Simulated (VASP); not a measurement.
# GaN (zincblende type) (F-43m) in VASP: further runs

Runs on GaN (zincblende type). Level: LDA. Tasks: single point.

Program: VASP 6.6.1. These are calculated values, not measurements. Logs are shortened: lines on timing, memory, paths and dates and some standing lists are left out, and cuts for length are marked.

## Step 1: The cell of the first run

It takes space group F-43m (No. 216, cubic). The conventional cell has a = 4.136 Å, b = 4.136 Å, c = 4.136 Å, α = 90.00°, β = 90.00°, γ = 90.00°. Ga (site symmetry -43m) has 4 N at 1.79 Å within 2.4 Å. Within 2.4 Å of N (site symmetry -43m) lie 4 Ga at 1.79 Å.

## Step 2: Single point, LDA (8.84 Å³/atom)

Input file INCAR:

```
SYSTEM = GaN
ALGO     = Normal         ! electronic algorithm
EDIFF    = 1E-6           ! SCF threshold, eV
ENCUT    = 600            ! plane-wave cutoff, eV
GGA_COMPAT= .FALSE.      
ISIF     = 2              ! what is computed and relaxed
ISMEAR   = -1             ! smearing method
LASPH    = .TRUE.         ! aspherical terms in the spheres
LCHARG   = .TRUE.         ! write CHGCAR
LELF     = .TRUE.         ! ELF
LREAL    = .FALSE.        ! projectors in reciprocal space
LVHAR    = .TRUE.       
LWAVE    = .FALSE.        ! write WAVECAR
NBANDS   = 16             ! bands
NELM     = 120            ! most SCF steps
PREC     = Accurate       ! precision mode
SIGMA    = 0.05           ! smearing width, eV
```

Input file KPOINTS:

```
k-points
0
G
  17 17 17
  0 0 0
```

Input file POSCAR:

```
GaN
1.0
    0.0000000000      2.0678965050      2.0678965050
    2.0678965050      0.0000000000      2.0678965050
    2.0678965050      2.0678965050      0.0000000000
Ga N
1 1
Direct
    0.0000000000      0.0000000000      0.0000000000
    0.2500000000      0.2500000000      0.2500000000
```

Potentials or basis: VASP PAW LDA potentials, release 64 (Ga_d, N).

Run with:

```
cat potpaw_LDA.64/Ga_d/POTCAR potpaw_LDA.64/N/POTCAR > POTCAR
mpirun -np 1 vasp_std > vasp.out
```

OUTCAR:

```text
SYSTEM = GaN
   EDIFF = 1E-6
   ENCUT = 600
   ISIF = 2
   ISMEAR = -1
   LASPH = .TRUE.
   LREAL = .FALSE.
   NELM = 120
   PREC = Accurate

 ion  position               nearest neighbor table
   1  0.000  0.000  0.000-   2 1.79   2 1.79   2 1.79   2 1.79
   2  0.250  0.250  0.250-   1 1.79   1 1.79   1 1.79   1 1.79

  LATTYP: Found a face centered cubic cell.
 ALAT       =     4.1357930100

  Lattice vectors:

 A1 = (   0.0000000000,   2.0678965050,   2.0678965050)
 A2 = (   2.0678965050,   0.0000000000,   2.0678965050)
 A3 = (   2.0678965050,   2.0678965050,   0.0000000000)

Analysis of symmetry for initial positions (statically):
=====================================================================
 Subroutine PRICEL returns:
 Original cell was already a primitive cell.

 Routine SETGRP: Setting up the symmetry group for a
 face centered cubic supercell.

 Subroutine GETGRP returns: Found 24 space group operations
 (whereof 24 operations were pure point group operations)
 out of a pool of 48 trial point group operations.

The static configuration has the point symmetry T_d .

Analysis of symmetry for dynamics (positions and initial velocities):
=====================================================================
 Subroutine PRICEL returns:
 Original cell was already a primitive cell.

 Routine SETGRP: Setting up the symmetry group for a
 face centered cubic supercell.

 Subroutine GETGRP returns: Found 24 space group operations
 (whereof 24 operations were pure point group operations)
 out of a pool of 48 trial point group operations.

The dynamic configuration has the point symmetry T_d .

 Subroutine INISYM returns: Found 24 space group operations
 (whereof 24 operations are pure point group operations),
 and found     1 'primitive' translations

----------------------------------------------------------------------------------------

                                     Primitive cell

  volume of cell :      17.6855

  direct lattice vectors                    reciprocal lattice vectors
     0.000000000  2.067896505  2.067896505    -0.241791598  0.241791598  0.241791598
     2.067896505  0.000000000  2.067896505     0.241791598 -0.241791598  0.241791598
     2.067896505  2.067896505  0.000000000     0.241791598  0.241791598 -0.241791598

  length of vectors
     2.924447283  2.924447283  2.924447283     0.418795332  0.418795332  0.418795332

  position of ions in fractional coordinates (direct lattice)
     0.000000000  0.000000000  0.000000000
     0.250000000  0.250000000  0.250000000

[... 76 lines left out ...]
   EDIFF  = 0.1E-05   stopping-criterion for ELM
   LREAL  =      F    real-space projection
   EDIFFG = 0.1E-04   stopping-criterion for IOM
   NSW    =      0    number of steps for IOM
   IBRION =     -1    ionic relax: 0-MD 1-quasi-New 2-CG
   NFREE  =      0    steps in history (QN), initial steepest desc. (CG)
   ISIF   =      2    stress and relaxation
   ISYM   =      2    0-nonsym 1-usesym 2-fastsym
   POTIM  = 0.5000    time-step for ionic-motion
   TEBEG  =    0.0;   TEEND  =   0.0 temperature during run
   PSTRESS=    0.0 pullay stress
   NELECT =      18.0000    total number of electrons
   NUPDOWN=      -1.0000    fix difference up-down
   EMIN   =  10.00;   EMAX   =-10.00  energy-range for DOS
   EFERMI =   0.00;   METHOD = LEGACY
   ISMEAR =    -1;   SIGMA  =   0.05  broadening in eV -4-tet -1-fermi 0-gaus
   EFERMI_NEDOS =   21; number of points for ismear=-14 and -15
   IALGO  =     38    algorithm
   IMIX   =      4    mixing-type and parameters
     AMIX     =   0.40;   BMIX     =  1.00
     AMIX_MAG =   1.60;   BMIX_MAG =  1.00
  volume/ion in A,a.u.               =       8.84        59.67
  Fermi-wavevector in a.u.,A,eV,Ry     =   1.646747  3.111901 36.895946  2.711776
  Thomas-Fermi vector in A             =   2.736323
   LORBIT       =      0    0 simple, 1 ext, 2 COOP (PROOUT), +10 PAW based schemes
   GGA     = CA    functional components
   LHFCALC =     F    Hartree Fock is set to
   AEXX    =    0.0000 exact exchange contribution
   IVDW    =     0    specifies the selected vdW correction
   LEPSILON=     F    determine dielectric tensor
   LRPA    =     F    only Hartree local field effects (RPA)
 non-spin polarized calculation
  energy-cutoff  :      600.00
  volume of cell :       17.69
 maximum number of plane-waves:       609
   NGX = 11   NGY = 11   NGZ = 11

 number of electron      17.9999992 magnetization

 Free energy of the ion-electron system (eV)
  ---------------------------------------------------
  ext. energy  EPLUGINS =         0.00000000
  ---------------------------------------------------
  free energy    TOTEN  =       -13.06647317 eV

  energy without entropy =      -13.06647317  energy(sigma->0) =      -13.06647317

 E-fermi :   9.3963     XC(G=0): -13.5629

 val. band max:        8.3343707331   @ k =   0.0000   0.0000   0.0000
 cond. band min:      11.6657731218   @ k =   0.4706   0.4706   0.0000
 fundamental gap:      3.3314023887
 Fermi energy:         9.3962822130

 k-point     1 :       0.0000    0.0000    0.0000
  band No.  band energies     occupation
      1     -10.0818      2.00000
      2      -5.8127      2.00000
      3      -5.8127      2.00000
      4      -5.8127      2.00000
      5      -5.1303      2.00000
      6      -5.1303      2.00000
[... 433 lines left out ...]
      3      -5.7613      2.00000
      4      -5.7354      2.00000
      5      -5.1509      2.00000
      6      -5.1209      2.00000
[... 8 lines left out ...]
     15      26.6418      0.00000
     16      29.0119      0.00000

 [... further k-points ...]

------------------------ aborting loop because EDIFF is reached ----------------------------------------

  FORCE on cell =-STRESS in cart. coord.  units (eV):
  Direction    XX          YY          ZZ          XY          YZ          ZX
  --------------------------------------------------------------------------------------
  -------------------------------------------------------------------------------------
  Total        8.2987759      8.2987759      8.2987759      0.0000000     -0.0000000     -0.0000000
  in kB      751.8102237    751.8102237    751.8102237      0.0000000     -0.0000000     -0.0000000
  external PRESSURE =     751.8102237 kB  Pullay stress =       0.0000000 kB

 VOLUME and BASIS-vectors are now :
 -----------------------------------------------------------------------------
  energy-cutoff  :      600.00
  volume of cell :       17.69
      direct lattice vectors                 reciprocal lattice vectors
     0.000000000  2.067896505  2.067896505    -0.241791598  0.241791598  0.241791598
     2.067896505  0.000000000  2.067896505     0.241791598 -0.241791598  0.241791598
     2.067896505  2.067896505  0.000000000     0.241791598  0.241791598 -0.241791598

 POSITION                                       TOTAL-FORCE (eV/Angst)
 -----------------------------------------------------------------------------------
      0.00000      0.00000      0.00000        -0.000000     -0.000000     -0.000000
      1.03395      1.03395      1.03395         0.000000      0.000000      0.000000
 -----------------------------------------------------------------------------------
    total drift:                                0.000001      0.000001      0.000001

  FREE ENERGIE OF THE ION-ELECTRON SYSTEM (eV)
  ---------------------------------------------------
  free  energy   TOTEN  =       -13.0664731664 eV

  energy  without entropy=      -13.0664731664  energy(sigma->0) =      -13.06647317
```

It took 24 s on 1 thread of Intel Xeon (Emerald Rapids), shared host; peak memory 0.17 GiB.

What came out:

- Free energy: -13.0665 eV
- Pressure: 75.2 GPa
- Band gap on the k mesh: 3.33 eV (least direct gap 3.39 eV)

Caveat: the cell stands under pressure; an odd mesh through Γ misses points on the zone boundary, where band edges can lie.

## Step 3: Single point, LDA (9.73 Å³/atom)

This run uses another cell than the first one, of 9.73 Å³/atom.

Input file INCAR:

```
PREC     = Accurate       # precision mode
ENCUT    = 600            # plane-wave cutoff, eV
EDIFF    = 1E-6           # SCF threshold, eV
ISMEAR   = -1             # smearing method
SIGMA    = 0.05           # smearing width, eV
LREAL    = F              # projectors in reciprocal space
LASPH    = T              # aspherical terms in the spheres
NELM     = 120            # most SCF steps
ALGO     = Normal         # electronic algorithm
ISIF     = 2              # what is computed and relaxed
LWAVE    = F              # write WAVECAR
LCHARG   = F              # write CHGCAR
NBANDS   = 16             # bands
GGA_COMPAT= F
```

Input file KPOINTS:

```
Automatic mesh
0
Gamma
  17 17 17
```

Input file POSCAR:

```
GaN
1.0
    0.0000000000      2.1346484429      2.1346484429
    2.1346484429      0.0000000000      2.1346484429
    2.1346484429      2.1346484429      0.0000000000
Ga N
1 1
Direct
    0.0000000000      0.0000000000      0.0000000000
    0.2500000000      0.2500000000      0.2500000000
```

Potentials or basis: VASP PAW LDA potentials, release 64 (Ga_d, N).

Run with:

```
cat potpaw_LDA.64/Ga_d/POTCAR potpaw_LDA.64/N/POTCAR > POTCAR
mpirun -np 1 vasp_std > vasp.out
```

Wall time 26 s (1 thread of Intel Xeon 8481C, shared host); peak memory 0.18 GiB.

Results (log left out):

* Free energy: -13.6664 eV
* Pressure: 35.6 GPa
* Band gap on the k mesh: 2.80 eV

Levels at points of the mesh, in eV from the valence-band top:
| k point | band 5 | band 6 | band 7 | band 8 | band 9 | band 10 | band 11 | band 12 | band 13 | band 14 |
| --- | --- | --- | --- | --- | --- | --- | --- | --- | --- | --- |
| (0.00, 0.00, 0.00) | -13.31 | -13.31 | 0.00 | 0.00 | 0.00 | 2.80 | 11.13 | 11.13 | 11.13 | 19.44 |

Caveat: the cell stands under pressure; an odd mesh through Γ misses points on the zone boundary, where band edges can lie.
